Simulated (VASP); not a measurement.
# C (R-3m) in VASP: notebook

C is run at these levels: PBE; tasks: single point, relaxation of the atoms.

All numbers are computed with VASP 6.6.1; they aren't measurements. Logs are shortened: lines on timing, memory, paths and dates and some standing lists are left out, and cuts for length are marked.

### Step 1. The cell of the first run

The structure is trigonal, space group R-3m (No. 166). Conventional cell: a = 2.523 Å, b = 2.523 Å, c = 6.310 Å, α = 90.00°, β = 90.00°, γ = 120.00°. C (site symmetry 3m) has 4 C at 1.55 to 1.58 Å within 2.1 Å.

### Step 2. Single point, PBE (strained cell)

Input file INCAR:

```
ALGO = Normal
EDIFF = 1E-6
ENCUT = 600
GGA = PE
GGA_COMPAT = F
ISIF = 2
ISMEAR = 0
LASPH = T
LCHARG = F
LREAL = F
LWAVE = F
NBANDS = 11
NELM = 120
PREC = Accurate
SIGMA = 0.02
```

Input file KPOINTS:

```
k-points
0
Gamma
  9 9 9
```

Input file POSCAR:

```
C
1.0
    0.0249727587      1.8090326774      1.8090326774
    1.8090326774      0.0249727587      1.8090326774
    1.8090326774      1.8090326774      0.0249727587
C
2
Direct
    0.0000383549      0.0000383549      0.0000383549
    0.2499616451      0.2499616451      0.2499616451
```

Potentials or basis: VASP PAW PBE potentials, release 64 (C).

The run is started by

```
$ cat potpaw_PBE.64/C/POTCAR > POTCAR
$ mpirun -np 1 vasp_std > vasp.out
```

OUTCAR:

```text
EDIFF = 1E-6
   ENCUT = 600
   GGA = PE
   ISIF = 2
   ISMEAR = 0
   LASPH = T
   LREAL = F
   NELM = 120
   PREC = Accurate

 ion  position               nearest neighbor table
   1  0.000  0.000  0.000-   2 1.55   2 1.55   2 1.55   2 1.58
   2  0.250  0.250  0.250-   1 1.55   1 1.55   1 1.55   1 1.58

  LATTYP: Found a trigonal (rhomboedric) cell.
 ALAT       =     2.5584804268
 COS(alpha) =     0.5137555302

  Lattice vectors:

 A1 = (   0.0249727587,   1.8090326774,   1.8090326774)
 A2 = (   1.8090326774,   0.0249727587,   1.8090326774)
 A3 = (   1.8090326774,   1.8090326774,   0.0249727587)

Analysis of symmetry for initial positions (statically):
=====================================================================
 Subroutine PRICEL returns:
 Original cell was already a primitive cell.

 Routine SETGRP: Setting up the symmetry group for a
 trigonal (rhombohedral) supercell.

 Subroutine GETGRP returns: Found 12 space group operations
 (whereof  6 operations were pure point group operations)
 out of a pool of 12 trial point group operations.

The static configuration has the point symmetry C_3v.
 The point group associated with its full space group is D_3d.

Analysis of symmetry for dynamics (positions and initial velocities):
=====================================================================
 Subroutine PRICEL returns:
 Original cell was already a primitive cell.

 Routine SETGRP: Setting up the symmetry group for a
 trigonal (rhombohedral) supercell.

 Subroutine GETGRP returns: Found 12 space group operations
 (whereof  6 operations were pure point group operations)
 out of a pool of 12 trial point group operations.

The dynamic configuration has the point symmetry C_3v.
 The point group associated with its full space group is D_3d.

 Subroutine INISYM returns: Found 12 space group operations
 (whereof  6 operations are pure point group operations),
 and found     1 'primitive' translations

----------------------------------------------------------------------------------------

                                     Primitive cell

  volume of cell :      11.5953

  direct lattice vectors                    reciprocal lattice vectors
     0.024972759  1.809032677  1.809032677    -0.282180805  0.278338486  0.278338486
     1.809032677  0.024972759  1.809032677     0.278338486 -0.282180805  0.278338486
     1.809032677  1.809032677  0.024972759     0.278338486  0.278338486 -0.282180805

  length of vectors
     2.558480427  2.558480427  2.558480427     0.484324924  0.484324924  0.484324924

  position of ions in fractional coordinates (direct lattice)
     0.000038355  0.000038355  0.000038355
     0.249961645  0.249961645  0.249961645

  ion indices of the primitive-cell ions
   primitive index   ion index
                 1           1
                 2           2

----------------------------------------------------------------------------------------

 KPOINTS: k-points

Automatic generation of k-mesh.
 Grid dimensions read from file:
 generate k-points for:    9    9    9

 Generating k-lattice:

  Cartesian coordinates                     Fractional coordinates (reciprocal lattice)
    -0.031353423  0.030926498  0.030926498     0.111111111  0.000000000  0.000000000
     0.030926498 -0.031353423  0.030926498     0.000000000  0.111111111  0.000000000
     0.030926498  0.030926498 -0.031353423     0.000000000  0.000000000  0.111111111

  Length of vectors
     0.053813880  0.053813880  0.053813880

  Shift w.r.t. Gamma in fractional coordinates (k-lattice)
     0.000000000  0.000000000  0.000000000

 Subroutine IBZKPT returns following result:
 ===========================================

 Found     85 irreducible k-points:

 Following reciprocal coordinates:
            Coordinates               Weight
  0.000000  0.000000  0.000000      1.000000
  0.111111  0.000000  0.000000      6.000000
  0.222222  0.000000  0.000000      6.000000
  0.333333  0.000000  0.000000      6.000000
  0.444444  0.000000  0.000000      6.000000
  0.111111  0.111111  0.000000      6.000000
[... 16 lines left out ...]
 -0.333333  0.333333  0.000000      6.000000
  0.444444  0.444444  0.000000      6.000000
 [... further k-points ...]
   k-points           NKPTS =     85   k-points in BZ     NKDIM =     85   number of bands    NBANDS=     11
   number of dos      NEDOS =    301   number of ions     NIONS =      2
   total plane-waves  NPLWV =   8000
   dimension x,y,z NGX =    20 NGY =   20 NGZ =   20
   dimension x,y,z NGXF=    40 NGYF=   40 NGZF=   40
   ions per type =               2
   NGX,Y,Z   is equivalent  to a cutoff of  13.00, 13.00, 13.00 a.u.
   NGXF,Y,Z  is equivalent  to a cutoff of  25.99, 25.99, 25.99 a.u.
 SYSTEM =  unknown system
   PREC   = accura    normal or accurate (medium, high low for compatibility)
   ISTART =      0    job   : 0-new  1-cont  2-samecut
   ICHARG =      2    charge: 1-file 2-atom 10-const
   ISPIN  =      1    spin polarized calculation?
   LNONCOLLINEAR =      F non collinear calculations
   LSORBIT =      F    spin-orbit coupling
   LASPH  =      T    aspherical Exc in radial PAW
   ENCUT  =  600.0 eV  44.10 Ry    6.64 a.u.   5.11  5.11  5.11*2*pi/ulx,y,z
   NELM   =    120;   NELMIN=  2; NELMDL= -5     # of ELM steps
   EDIFF  = 0.1E-05   stopping-criterion for ELM
   LREAL  =      F    real-space projection
   EDIFFG = 0.1E-04   stopping-criterion for IOM
   NSW    =      0    number of steps for IOM
   IBRION =     -1    ionic relax: 0-MD 1-quasi-New 2-CG
   NFREE  =      0    steps in history (QN), initial steepest desc. (CG)
   ISIF   =      2    stress and relaxation
   ISYM   =      2    0-nonsym 1-usesym 2-fastsym
   POTIM  = 0.5000    time-step for ionic-motion
   TEBEG  =    0.0;   TEEND  =   0.0 temperature during run
   PSTRESS=    0.0 pullay stress
   NELECT =       8.0000    total number of electrons
   NUPDOWN=      -1.0000    fix difference up-down
   EMIN   =  10.00;   EMAX   =-10.00  energy-range for DOS
   EFERMI =   0.00;   METHOD = LEGACY
   ISMEAR =     0;   SIGMA  =   0.02  broadening in eV -4-tet -1-fermi 0-gaus
   EFERMI_NEDOS =   21; number of points for ismear=-14 and -15
   IALGO  =     38    algorithm
   IMIX   =      4    mixing-type and parameters
     AMIX     =   0.40;   BMIX     =  1.00
     AMIX_MAG =   1.60;   BMIX_MAG =  1.00
  volume/ion in A,a.u.               =       5.80        39.12
  Fermi-wavevector in a.u.,A,eV,Ry     =   1.446585  2.733649 28.471663  2.092608
  Thomas-Fermi vector in A             =   2.564637
   LORBIT       =      0    0 simple, 1 ext, 2 COOP (PROOUT), +10 PAW based schemes
   GGA     = PE    functional components
   LHFCALC =     F    Hartree Fock is set to
   AEXX    =    0.0000 exact exchange contribution
   IVDW    =     0    specifies the selected vdW correction
   LEPSILON=     F    determine dielectric tensor
   LRPA    =     F    only Hartree local field effects (RPA)
 non-spin polarized calculation
 Gauss-broadening in eV      SIGMA  =   0.02
  energy-cutoff  :      600.00
  volume of cell :       11.60
 maximum number of plane-waves:       393
   NGX = 11   NGY = 11   NGZ = 11

 number of electron       8.0000000 magnetization

 Free energy of the ion-electron system (eV)
  ---------------------------------------------------
  ext. energy  EPLUGINS =         0.00000000
  ---------------------------------------------------
  free energy    TOTEN  =       -18.17505379 eV

  energy without entropy =      -18.17505379  energy(sigma->0) =      -18.17505379

 E-fermi :   9.5295     XC(G=0): -13.1407

 val. band max:        9.4222673860   @ k =   0.0000   0.0000   0.0000
 cond. band min:      13.5061855326   @ k =   0.3333   0.3333   0.0000
 fundamental gap:      4.0839181466
 Fermi energy:         9.5295051454

 k-point     1 :       0.0000    0.0000    0.0000
  band No.  band energies     occupation
      1     -11.7722      2.00000
      2       9.3911      2.00000
      3       9.4223      2.00000
      4       9.4223      2.00000
      5      14.5119      0.00000
      6      15.1464      0.00000
      7      15.1464      0.00000
      8      22.2846      0.00000
      9      28.4409      0.00000
     10      35.7185      0.00000
     11      35.7185      0.00000

 k-point     2 :       0.1111    0.0000    0.0000
  band No.  band energies     occupation
      1     -11.4323      2.00000
      2       7.5031      2.00000
      3       8.8530      2.00000
      4       8.8854      2.00000
      5      15.2539      0.00000
      6      15.8411      0.00000
      7      16.0837      0.00000
      8      22.6178      0.00000
      9      28.9726      0.00000
     10      32.7998      0.00000
     11      33.0874      0.00000

 k-point     3 :       0.2222    0.0000    0.0000
  band No.  band energies     occupation
      1     -10.4210      2.00000
      2       3.9325      2.00000
      3       7.8827      2.00000
      4       7.8942      2.00000
      5      16.4882      0.00000
      6      17.0626      0.00000
      7      17.1765      0.00000
      8      23.4907      0.00000
      9      29.6955      0.00000
     10      31.3766      0.00000
     11      31.8104      0.00000

 k-point     4 :       0.3333    0.0000    0.0000
  band No.  band energies     occupation
      1      -8.7725      2.00000
      2       0.2472      2.00000
      3       7.0766      2.00000
      4       7.1004      2.00000
      5      17.1771      0.00000
      6      17.7600      0.00000
      7      17.7811      0.00000
      8      24.4118      0.00000
      9      29.9701      0.00000
     10      32.1235      0.00000
     11      32.7169      0.00000

 k-point     5 :       0.4444    0.0000    0.0000
  band No.  band energies     occupation
      1      -6.6721      2.00000
      2      -2.9414      2.00000
      3       6.6402      2.00000
      4       6.6885      2.00000
      5      17.3473      0.00000
      6      17.9462      0.00000
      7      17.9683      0.00000
      8      24.8555      0.00000
      9      30.6929      0.00000
     10      33.5142      0.00000
     11      34.2164      0.00000
[... 211 lines left out ...]
 k-point    21 :       0.4444    0.3333    0.0000
  band No.  band energies     occupation
      1      -6.2370      2.00000
      2       0.3350      2.00000
      3       2.9618      2.00000
      4       3.7361      2.00000
      5      14.0913      0.00000
      6      16.9067      0.00000
      7      23.8990      0.00000
      8      24.2460      0.00000
      9      31.1173      0.00000
     10      32.0060      0.00000
     11      39.7961      0.00000

 k-point    22 :      -0.4444    0.3333   -0.0000
  band No.  band energies     occupation
      1      -4.2609      2.00000
      2      -1.5806      2.00000
      3       1.0570      2.00000
      4       3.9647      2.00000
      5      14.6903      0.00000
      6      19.5179      0.00000
      7      23.4460      0.00000
      8      24.3900      0.00000
      9      28.9003      0.00000
     10      32.9779      0.00000
     11      36.1017      0.00000

 k-point    23 :      -0.3333    0.3333    0.0000
  band No.  band energies     occupation
      1      -4.3574      2.00000
      2      -1.4511      2.00000
      3       0.2463      2.00000
      4       4.7379      2.00000
      5      15.4813      0.00000
      6      21.9604      0.00000
      7      23.0536      0.00000
      8      24.0302      0.00000
      9      26.1161      0.00000
     10      32.7669      0.00000
     11      33.8517      0.00000

 k-point    24 :       0.4444    0.4444    0.0000
  band No.  band energies     occupation
      1      -4.8901      2.00000
      2      -1.4029      2.00000
      3       3.2270      2.00000
      4       3.4925      2.00000
      5      13.6508      0.00000
      6      14.8724      0.00000
      7      25.5016      0.00000
      8      25.5150      0.00000
      9      31.7292      0.00000
     10      32.5676      0.00000
     11      41.8086      0.00000

 [... further k-points ...]

------------------------ aborting loop because EDIFF is reached ----------------------------------------

  FORCE on cell =-STRESS in cart. coord.  units (eV):
  Direction    XX          YY          ZZ          XY          YZ          ZX
  --------------------------------------------------------------------------------------
  -------------------------------------------------------------------------------------
  Total       -0.5283464     -0.5283464     -0.5283464     -0.5332951     -0.5332951     -0.5332951
  in kB      -73.0040162    -73.0040162    -73.0040162    -73.6878061    -73.6878061    -73.6878061
  external PRESSURE =     -73.0040162 kB  Pullay stress =       0.0000000 kB

 VOLUME and BASIS-vectors are now :
 -----------------------------------------------------------------------------
  energy-cutoff  :      600.00
  volume of cell :       11.60
      direct lattice vectors                 reciprocal lattice vectors
     0.024972759  1.809032677  1.809032677    -0.282180805  0.278338486  0.278338486
     1.809032677  0.024972759  1.809032677     0.278338486 -0.282180805  0.278338486
     1.809032677  1.809032677  0.024972759     0.278338486  0.278338486 -0.282180805

 POSITION                                       TOTAL-FORCE (eV/Angst)
 -----------------------------------------------------------------------------------
      0.00014      0.00014      0.00014         0.004376      0.004376      0.004376
      0.91062      0.91062      0.91062        -0.004376     -0.004376     -0.004376
 -----------------------------------------------------------------------------------
    total drift:                               -0.000000     -0.000000     -0.000000

  FREE ENERGIE OF THE ION-ELECTRON SYSTEM (eV)
  ---------------------------------------------------
  free  energy   TOTEN  =       -18.1750537889 eV

  energy  without entropy=      -18.1750537889  energy(sigma->0) =      -18.17505379
```

It took 9.5 s on 1 thread of Intel Xeon (Emerald Rapids), shared host; peak memory 0.12 GiB.

Results:

```
Free energy            : -18.1751 eV
Pressure               : -7.3 GPa
Largest force          : 0.008 eV/Å
Band gap on the k mesh : 4.08 eV (least direct gap 5.09 eV)
```

Forces on the atoms (eV/Å):
```
C    0.004  0.004  0.004
C   -0.004 -0.004 -0.004
```

Caveat: the cell differs from its parent crystal (strained cell); the cell stands under tension.

[end of part 1 of 2]
